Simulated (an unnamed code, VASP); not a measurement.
# One calculation of HfSi3O8, two programs

```
Hf Si O
1.0
     5.50049    0.00000    0.00000
     0.00000    5.50049    0.00000
     0.00000    0.00000    7.98928
Hf Si O
1 3 8
Cartesian
  0.0000 0.0000 3.9946
  2.7502 0.0000 6.2260
  0.0000 2.7502 1.7633
  2.7502 2.7502 0.0000
  4.0357 0.0000 5.2457
  1.3702 2.7502 0.8718
  1.4648 0.0000 5.2457
  4.1303 2.7502 0.8718
  0.0000 1.4648 2.7436
  2.7502 4.1303 7.1175
  0.0000 4.0357 2.7436
  2.7502 1.3702 7.1175
```

Alike in both runs: functional PBE; k mesh 4 × 4 × 4; no spin polarisation.

The unnamed code relaxed the structure, and its values are those at the end. VASP's run is a single point on that final structure, the one shown.

```csv
,VASP,unnamed code
version,VASP 6.6.1,unnamed code
potentials or method,"VASP PAW PBE potentials, release 64 (Hf_pv, Si, O)","scalar-relativistic, plane waves, PAW"
plane-wave cutoff (eV),600,420
occupations,"gaussian, width 0.01 eV",fixed
valence electrons in the cell,70,86
```

|  | VASP | unnamed code | unnamed code less VASP |
| --- | --- | --- | --- |
| gap on the k mesh at the Fermi level (eV) | 4.66 | 4.66 | +0.002 |
| least direct gap on the mesh (eV) | 4.70 | 4.71 | +0.002 |
| pressure (GPa) | -0.4 | 0.0 | +0.41 |
| rms of the force components (eV/Å) | 0.067 | 0.000 | -0.0669 |

VASP's potentials hold 70 valence electrons a cell and the unnamed code's 86, so a difference there can come from the potentials and not from the codes.

Neither program's run includes spin-orbit coupling.

Time and hardware:

|  | unnamed code | VASP |
| --- | --- | --- |
| wall time | 38 s | not given |
| run on | 4 threads | 1 core |
| processor | Arm Neoverse V1 | virtual AMD Turin |
| launch command | `dft run input.yaml --threads 4 --pin off --max-ram 8192MiB --backend cpu --events-out ev --progress --plain --runs-dir out` | `mpirun -np 1 vasp_std > vasp.out` |

Each run was timed once on a host shared with other jobs, which can slow it. The unnamed code's time covers its whole relaxation, of 6 steps. The unnamed code was a development build. These times show the scale of the cost.
